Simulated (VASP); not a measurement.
# TaCl3F in VASP: notebook

Runs on TaCl3F. Level: PBE. Tasks: single point, relaxation of cell and atoms.

Program: VASP 6.6.1. These are calculated values, not measurements. Logs are shortened: lines on timing, memory, paths and dates and some standing lists are left out, and cuts for length are marked.

## 1. The cell of the first run

The typed cell holds 10 atoms: a = 6.687 Å, b = 6.687 Å, c = 6.687 Å, α = 60.00°, β = 60.00°, γ = 60.00°.

The cell was built from a structure type or drawn by symmetry, and may not be a known phase.

## 2. Single point, PBE

INCAR reads:

```
PREC = Accurate
ENCUT = 600
EDIFF = 1E-6
ISMEAR = 0
SIGMA = 0.15
LREAL = F
LASPH = T
NELM = 120
ALGO = Normal
ISIF = 2
LWAVE = F
LCHARG = F
GGA = PE
NBANDS = 50
GGA_COMPAT = F
```

KPOINTS reads:

```
regular mesh
0
Gamma
  2 2 2
```

POSCAR reads:

```
TaCl3F
1.0
    0.0000000000      4.7287659988      4.7287659988
    4.7287659988      0.0000000000      4.7287659988
    4.7287659988      4.7287659988      0.0000000000
Ta Cl F
2 6 2
Direct
    0.5000000000      0.5000000000      0.5000000000
    0.0000000000      0.0000000000      0.0000000000
    0.2497505630      0.2497505630      0.7502494370
    0.2497505630      0.7502494370      0.7502494370
    0.7502494370      0.7502494370      0.2497505630
    0.2497505630      0.7502494370      0.2497505630
    0.7502494370      0.2497505630      0.7502494370
    0.7502494370      0.2497505630      0.2497505630
    0.2500000000      0.2500000000      0.2500000000
    0.7500000000      0.7500000000      0.7500000000
```

Potentials or basis: VASP PAW PBE potentials, release 64 (Ta_pv, Cl, F).

Command:

```
> cat potpaw_PBE.64/Ta_pv/POTCAR potpaw_PBE.64/Cl/POTCAR potpaw_PBE.64/F/POTCAR > POTCAR
> mpirun -np 1 vasp_std > vasp.out
```

OUTCAR:

```text
PREC = Accurate
   ENCUT = 600
   EDIFF = 1E-6
   ISMEAR = 0
   LREAL = F
   LASPH = T
   NELM = 120
   ISIF = 2
   GGA = PE

 ion  position               nearest neighbor table
   1  0.500  0.500  0.500-   3 2.37   4 2.37   5 2.37   6 2.37   7 2.37   8 2.37
   2  0.000  0.000  0.000-   3 2.36   4 2.36   5 2.36   6 2.36   7 2.36   8 2.36
   3  0.250  0.250  0.750-   2 2.36   1 2.37
   4  0.250  0.750  0.750-   2 2.36   1 2.37
   5  0.750  0.750  0.250-   2 2.36   1 2.37
   6  0.250  0.750  0.250-   2 2.36   1 2.37
   7  0.750  0.250  0.750-   2 2.36   1 2.37
   8  0.750  0.250  0.250-   2 2.36   1 2.37
   9  0.250  0.250  0.250-
  10  0.750  0.750  0.750-

  LATTYP: Found a face centered cubic cell.
 ALAT       =     9.4575319976

  Lattice vectors:

 A1 = (   0.0000000000,   4.7287659988,   4.7287659988)
 A2 = (   4.7287659988,   0.0000000000,   4.7287659988)
 A3 = (   4.7287659988,   4.7287659988,   0.0000000000)

Analysis of symmetry for initial positions (statically):
=====================================================================
 Subroutine PRICEL returns:
 Original cell was already a primitive cell.

 Routine SETGRP: Setting up the symmetry group for a
 face centered cubic supercell.

 Subroutine GETGRP returns: Found 48 space group operations
 (whereof 48 operations were pure point group operations)
 out of a pool of 48 trial point group operations.

The static configuration has the point symmetry O_h .

Analysis of symmetry for dynamics (positions and initial velocities):
=====================================================================
 Subroutine PRICEL returns:
 Original cell was already a primitive cell.

 Routine SETGRP: Setting up the symmetry group for a
 face centered cubic supercell.

 Subroutine GETGRP returns: Found 48 space group operations
 (whereof 48 operations were pure point group operations)
 out of a pool of 48 trial point group operations.

The dynamic configuration has the point symmetry O_h .

 Subroutine INISYM returns: Found 48 space group operations
 (whereof 48 operations are pure point group operations),
 and found     1 'primitive' translations

----------------------------------------------------------------------------------------

                                     Primitive cell

  volume of cell :     211.4820

  direct lattice vectors                    reciprocal lattice vectors
     0.000000000  4.728765999  4.728765999    -0.105735830  0.105735830  0.105735830
     4.728765999  0.000000000  4.728765999     0.105735830 -0.105735830  0.105735830
     4.728765999  4.728765999  0.000000000     0.105735830  0.105735830 -0.105735830

  length of vectors
     6.687485009  6.687485009  6.687485009     0.183139831  0.183139831  0.183139831

  position of ions in fractional coordinates (direct lattice)
     0.500000000  0.500000000  0.500000000
     0.000000000  0.000000000  0.000000000
     0.249750563  0.249750563  0.750249437
     0.249750563  0.750249437  0.750249437
     0.750249437  0.750249437  0.249750563
     0.249750563  0.750249437  0.249750563
     0.750249437  0.249750563  0.750249437
     0.750249437  0.249750563  0.249750563
     0.250000000  0.250000000  0.250000000
     0.750000000  0.750000000  0.750000000

  ion indices of the primitive-cell ions
   primitive index   ion index
                 1           1
                 2           2
                 3           3
                 4           4
                 5           5
                 6           6
                 7           7
                 8           8
                 9           9
                10          10

----------------------------------------------------------------------------------------

 KPOINTS: regular mesh

Automatic generation of k-mesh.
 Grid dimensions read from file:
 generate k-points for:    2    2    2

 Generating k-lattice:

  Cartesian coordinates                     Fractional coordinates (reciprocal lattice)
    -0.052867915  0.052867915  0.052867915     0.500000000  0.000000000  0.000000000
     0.052867915 -0.052867915  0.052867915     0.000000000  0.500000000  0.000000000
     0.052867915  0.052867915 -0.052867915     0.000000000  0.000000000  0.500000000

  Length of vectors
     0.091569915  0.091569915  0.091569915

  Shift w.r.t. Gamma in fractional coordinates (k-lattice)
     0.000000000  0.000000000  0.000000000

 Subroutine IBZKPT returns following result:
 ===========================================

 Found      3 irreducible k-points:

 Following reciprocal coordinates:
            Coordinates               Weight
  0.000000  0.000000  0.000000      1.000000
  0.500000  0.000000  0.000000      4.000000
  0.500000  0.500000  0.000000      3.000000
   k-points           NKPTS =      3   k-points in BZ     NKDIM =      3   number of bands    NBANDS=     50
   number of dos      NEDOS =    301   number of ions     NIONS =     10
   total plane-waves  NPLWV = 157464
   dimension x,y,z NGX =    54 NGY =   54 NGZ =   54
   dimension x,y,z NGXF=   108 NGYF=  108 NGZF=  108
   ions per type =               2   6   2
   NGX,Y,Z   is equivalent  to a cutoff of  13.42, 13.42, 13.42 a.u.
   NGXF,Y,Z  is equivalent  to a cutoff of  26.85, 26.85, 26.85 a.u.
 SYSTEM =  unknown system
   PREC   = accura    normal or accurate (medium, high low for compatibility)
   ISTART =      0    job   : 0-new  1-cont  2-samecut
   ICHARG =      2    charge: 1-file 2-atom 10-const
   ISPIN  =      1    spin polarized calculation?
   LNONCOLLINEAR =      F non collinear calculations
   LSORBIT =      F    spin-orbit coupling
   LASPH  =      T    aspherical Exc in radial PAW
   ENCUT  =  600.0 eV  44.10 Ry    6.64 a.u.  13.36 13.36 13.36*2*pi/ulx,y,z
   NELM   =    120;   NELMIN=  2; NELMDL= -5     # of ELM steps
   EDIFF  = 0.1E-05   stopping-criterion for ELM
   LREAL  =      F    real-space projection
[... 7 lines left out ...]
   TEBEG  =    0.0;   TEEND  =   0.0 temperature during run
   PSTRESS=    0.0 pullay stress
   NELECT =      78.0000    total number of electrons
   NUPDOWN=      -1.0000    fix difference up-down
   EMIN   =  10.00;   EMAX   =-10.00  energy-range for DOS
   EFERMI =   0.00;   METHOD = LEGACY
   ISMEAR =     0;   SIGMA  =   0.15  broadening in eV -4-tet -1-fermi 0-gaus
   EFERMI_NEDOS =   21; number of points for ismear=-14 and -15
   IALGO  =     38    algorithm
   IMIX   =      4    mixing-type and parameters
     AMIX     =   0.40;   BMIX     =  1.00
     AMIX_MAG =   1.60;   BMIX_MAG =  1.00
  volume/ion in A,a.u.               =      21.15       142.72
  Fermi-wavevector in a.u.,A,eV,Ry     =   1.174037  2.218609 18.753773  1.378363
  Thomas-Fermi vector in A             =   2.310441
   LORBIT       =      0    0 simple, 1 ext, 2 COOP (PROOUT), +10 PAW based schemes
   GGA     = PE    functional components
   LHFCALC =     F    Hartree Fock is set to
   AEXX    =    0.0000 exact exchange contribution
   IVDW    =     0    specifies the selected vdW correction
   LEPSILON=     F    determine dielectric tensor
   LRPA    =     F    only Hartree local field effects (RPA)
 non-spin polarized calculation
 Gauss-broadening in eV      SIGMA  =   0.15
  energy-cutoff  :      600.00
  volume of cell :      211.48
 maximum number of plane-waves:      7120
 NGX is ok and might be reduce to    54
   NGX = 27   NGY = 27   NGZ = 27

 number of electron      78.0000026 magnetization

 Free energy of the ion-electron system (eV)
  ---------------------------------------------------
  ext. energy  EPLUGINS =         0.00000000
  ---------------------------------------------------
  free energy    TOTEN  =       -47.03657731 eV

  energy without entropy =      -46.95783668  energy(sigma->0) =      -46.99720700

 E-fermi :   2.5280     XC(G=0):  -9.1300

 val. band max:        2.1276387818   @ k =   0.0000   0.0000   0.0000
 cond. band min:       2.6071920287   @ k =   0.5000   0.0000   0.0000
 fundamental gap:      0.4795532470
 Fermi energy:         2.5279879096

 k-point     1 :       0.0000    0.0000    0.0000
  band No.  band energies     occupation
      1     -34.3767      2.00000
      2     -34.3767      2.00000
      3     -34.3767      2.00000
      4     -34.3615      2.00000
      5     -34.3615      2.00000
      6     -34.3615      2.00000
[... 42 lines left out ...]
     49       8.4211      0.00000
     50       8.4211      0.00000

 k-point     2 :       0.5000    0.0000    0.0000
  band No.  band energies     occupation
      1     -34.3717      2.00000
      2     -34.3717      2.00000
      3     -34.3717      2.00000
      4     -34.3665      2.00000
      5     -34.3665      2.00000
      6     -34.3665      2.00000
[... 42 lines left out ...]
     49       8.2694      0.00000
     50       8.3064      0.00000

 k-point     3 :       0.5000    0.5000    0.0000
  band No.  band energies     occupation
      1     -34.3772      2.00000
      2     -34.3769      2.00000
      3     -34.3769      2.00000
      4     -34.3612      2.00000
      5     -34.3612      2.00000
      6     -34.3609      2.00000
[... 42 lines left out ...]
     49       9.6853      0.00000
     50       9.6853      0.00000

------------------------ aborting loop because EDIFF is reached ----------------------------------------

  FORCE on cell =-STRESS in cart. coord.  units (eV):
  Direction    XX          YY          ZZ          XY          YZ          ZX
  --------------------------------------------------------------------------------------
  -------------------------------------------------------------------------------------
  Total        0.7266637      0.7266637      0.7266637      0.0000000      0.0000000     -0.0000000
  in kB        5.5051683      5.5051683      5.5051683      0.0000000      0.0000000     -0.0000000
  external PRESSURE =       5.5051683 kB  Pullay stress =       0.0000000 kB

 VOLUME and BASIS-vectors are now :
 -----------------------------------------------------------------------------
  energy-cutoff  :      600.00
  volume of cell :      211.48
      direct lattice vectors                 reciprocal lattice vectors
     0.000000000  4.728765999  4.728765999    -0.105735830  0.105735830  0.105735830
     4.728765999  0.000000000  4.728765999     0.105735830 -0.105735830  0.105735830
     4.728765999  4.728765999  0.000000000     0.105735830  0.105735830 -0.105735830

 POSITION                                       TOTAL-FORCE (eV/Angst)
 -----------------------------------------------------------------------------------
      4.72877      4.72877      4.72877         0.000000     -0.000000     -0.000000
      0.00000      0.00000      0.00000         0.000000     -0.000000     -0.000000
      4.72877      4.72877      2.36202         0.000000     -0.000000      0.056577
      7.09551      4.72877      4.72877        -0.056577     -0.000000     -0.000000
      4.72877      4.72877      7.09551         0.000000     -0.000000     -0.056577
      4.72877      2.36202      4.72877         0.000000      0.056577     -0.000000
      4.72877      7.09551      4.72877         0.000000     -0.056577     -0.000000
      2.36202      4.72877      4.72877         0.056577     -0.000000     -0.000000
      2.36438      2.36438      2.36438         0.000000     -0.000000     -0.000000
      7.09315      7.09315      7.09315         0.000000      0.000000     -0.000000
 -----------------------------------------------------------------------------------
    total drift:                                0.000000      0.000000      0.000000

  FREE ENERGIE OF THE ION-ELECTRON SYSTEM (eV)
  ---------------------------------------------------
  free  energy   TOTEN  =       -47.0365773090 eV

  energy  without entropy=      -46.9578366811  energy(sigma->0) =      -46.99720700
```

Run time: 47 s. Hardware: 1 thread of AMD EPYC 9R45 (Zen 5), shared host; peak memory 0.36 GiB.

Results:

```
Free energy            : -47.0366 eV
Pressure               : 0.6 GPa
Largest force          : 0.057 eV/Å
Band gap on the k mesh : zero (bands 39 and 40 overlap by 0.48 eV)
```

Forces in eV/Å, atoms in the order of the input:
```
Ta   0.000  0.000  0.000
Ta   0.000  0.000  0.000
Cl   0.000  0.000  0.057
Cl  -0.057  0.000  0.000
Cl   0.000  0.000 -0.057
Cl   0.000  0.057  0.000
Cl   0.000 -0.057  0.000
Cl   0.057  0.000  0.000
F    0.000  0.000  0.000
F    0.000  0.000  0.000
```

Caveat: the k points lie up to 0.58 Å⁻¹ apart; spin-orbit coupling is left out, which moves the levels of the heavy elements.

## 3. Relaxation of cell and atoms, PBE

INCAR reads:

```
SYSTEM = TaCl3F
PREC = Accurate ; ENCUT = 600
EDIFF = 1E-7 ; ISMEAR = 0
SIGMA = 0.15 ; LREAL = .FALSE.
LASPH = .TRUE. ; NELM = 120
ALGO = Normal ; ISIF = 3
LWAVE = .FALSE. ; LCHARG = .FALSE.
GGA = PE ; IBRION = 2
NSW = 36 ; EDIFFG = -0.08
GGA_COMPAT = .FALSE. ; NELMIN = 4
```

KPOINTS reads:

```
Automatic mesh
0
G
  3 3 3
  0 0 0
```

POSCAR reads:

```
TaCl3F
1.0
    4.9363725700      0.0000000000      0.0000000000
    0.0000000000      4.9363725700      0.0000000000
    0.0000000000      0.0000000000      4.9363725700
Ta Cl F
1 3 1
Direct
    0.5000000000      0.5000000000      0.5000000000
    0.5000000000      0.0000000000      0.0000000000
    0.0000000000      0.5000000000      0.0000000000
    0.0000000000      0.0000000000      0.5000000000
    0.0000000000      0.0000000000      0.0000000000
```

Potentials or basis: VASP PAW PBE potentials, release 64 (Ta_pv, Cl, F).

Command:

```
> cat potpaw_PBE.64/Ta_pv/POTCAR potpaw_PBE.64/Cl/POTCAR potpaw_PBE.64/F/POTCAR > POTCAR
> mpirun -np 1 vasp_std > vasp.out
```

Wall time 60 s (1 thread of AMD EPYC 9R45 (Zen 5), shared host); peak memory 0.22 GiB.

Results (log left out):

| Item | Value |
| --- | --- |
| Free energy | -14.8268 eV |
| Relaxed volume | 18.38 Å³/atom |
| Relaxed cell | a = 4.512 Å, b = 4.512 Å, c = 4.512 Å, α = 90.00°, β = 90.00°, γ = 90.00° |
| Space group after relaxing (to 0.1 Å) | Pm-3m (No. 221) |
| Energy gained by relaxing | 196.8 meV/atom |
| Ionic steps | 4 |
| Pressure after relaxing | 0.1 GPa |
| Band gap on the k mesh | zero (an odd number of electrons rules out a gap without spin polarisation) |

Step by step:
```csv
step,energy change (eV),largest force (eV/Å),pressure (GPa),volume (Å³)
1,0.0000,0.0000,-8.48,120.29
2,-0.8862,0.0000,-3.89,99.45
3,-0.9815,0.0000,-0.69,93.11
4,-0.9839,0.0000,0.10,91.88
```

Final structure:
```yaml
crystal:
  lattice:
    - [4.51243, 0.00000, 0.00000]
    - [0.00000, 4.51243, 0.00000]
    - [0.00000, 0.00000, 4.51243]
  atoms:
    - { symbol: Ta, position: [0.50000, 0.50000, 0.50000] }
    - { symbol: Cl, position: [0.50000, 0.00000, 0.00000] }
    - { symbol: Cl, position: [0.00000, 0.50000, 0.00000] }
    - { symbol: Cl, position: [0.00000, 0.00000, 0.50000] }
    - { symbol: F, position: [0.00000, 0.00000, 0.00000] }
```

Levels at points of the mesh, in eV from the Fermi level:
```csv
k point,band 16,band 17,band 18,band 19,band 20,band 21,band 22,band 23
"(0.00, 0.00, 0.00)",-3.36,-0.98,-0.74,-0.74,-0.26,-0.26,-0.26,0.18
```

Caveat: the k points lie up to 0.46 Å⁻¹ apart in the final cell, too coarse for converged energies and pressures of a metal; the volume moved by over 15 % at a fixed basis, so the end points are rough; spin-orbit coupling is left out, which moves the levels of the heavy elements; an odd number of electrons without spin polarisation forces a metal; a magnetic or distorted state may lie lower.
